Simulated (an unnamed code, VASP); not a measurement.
## One calculation of BN, two programs

```
B N
1.0
     2.57967    0.00000    0.00000
    -1.28984    2.15498    0.00000
     0.00000    0.00000    6.01917
B N
2 2
Direct
  0.34036 0.68071 0.25000
  0.65964 0.31929 0.75000
  0.32407 0.64814 0.75000
  0.67593 0.35186 0.25000
```

Change from the starting cell: normal strain along x +0.0367, normal strain along z -0.0733.

Alike in both runs: functional LDA; k mesh 12 × 12 × 4; occupations gaussian, width 0.05 eV; no spin polarisation.

The unnamed code relaxed the structure, and its values are those at the end. VASP's run is a single point on that final structure, the one shown.

|  | VASP | unnamed code |
| --- | --- | --- |
| version | VASP 6.6.1 | unnamed code |
| potentials or method | VASP PAW LDA potentials, release 64 (B, N), cutoff 520 eV | scalar-relativistic, plane waves, PAW |
| valence electrons in the cell | 16 | 16 |

|  | VASP | unnamed code | unnamed code less VASP |
| --- | --- | --- | --- |
| gap on the k mesh at the Fermi level (eV) | 3.78 | 3.79 | +0.010 |
| least direct gap on the mesh (eV) | 3.90 | 3.91 | +0.011 |
| pressure (GPa) | -11.6 | -12.3 | -0.62 |
| rms of the force components (eV/Å) | 0.003 | 0.001 | -0.0024 |

LDA's correlation is that of Perdew and Zunger in VASP and of Perdew and Wang (1992) in the unnamed code. The unnamed code's warnings: stress scf threshold loose.

How long it took:

- unnamed code: 8.6 s of wall time on 1 thread of an Intel Xeon 6975P-C (Granite Rapids), started by `dft run input.yaml --threads 1 --pin off --max-ram 2048MiB --backend cpu --events-out ev --progress --plain --runs-dir out`.

Each time is that of a single run on a shared host, so it is rough. The unnamed code's time covers its whole relaxation, of 5 steps. The unnamed code was a development build.
